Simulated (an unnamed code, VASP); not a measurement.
# GdIn in VASP and in the unnamed code

```
CELL_PARAMETERS angstrom
3.83809 0.00000 0.00000
0.00000 3.83809 0.00000
0.00000 0.00000 3.71191
ATOMIC_POSITIONS crystal
Gd 0.00000 0.00000 0.00000
In 0.50000 0.50000 0.50000
```

Alike in both runs: task electric field gradients; functional PBEsol; k mesh 9 × 9 × 9; occupations fermi-dirac, width 0.05 eV; collinear spin.

|  | VASP | unnamed code |
| --- | --- | --- |
| version | VASP 6.6.1 | unnamed code |
| potentials or method | VASP PAW PBE potentials, release 64 (Gd, In_d), cutoff 520 eV | all-electron PAW with datasets made for the crystal, scalar-relativistic |

```csv
,VASP,unnamed code,unnamed code less VASP
pressure (GPa),-2.2,-2.2,+0.04
"traceless stress, the component that is largest in VASP (GPa)",0.46,0.46,-0.004
net moment per atom (μB),3.60,3.60,-0.001
size of the moment on the site where the two differ most (μB),6.84,7.06,+0.216
size of Vzz on the site where it differs most (V/Å²),4.4,4.3,-0.13
```

VASP's potentials were made for PBE, not for PBEsol. Site moments also hang on the region over which each program counts them. The unnamed code ran all-electron here, and VASP with PAW potentials.

Neither program's run includes spin-orbit coupling.

Run times:

|  | VASP | unnamed code |
| --- | --- | --- |
| wall time | not given | 63 s |
| run on | 1 core | 1 thread |
| processor | Intel Xeon Platinum 8488C (Sapphire Rapids) | not recorded |
| launch command | `mpirun -np 1 vasp_std > vasp.out` | `dft run input.yaml --threads 1 --pin off --max-ram 3072MiB --backend cpu --events-out ev --progress --plain --runs-dir out` |

Each run was timed once on a shared host, so it is rough. A run may also have computed things that aren't shown. The unnamed code was a development build.
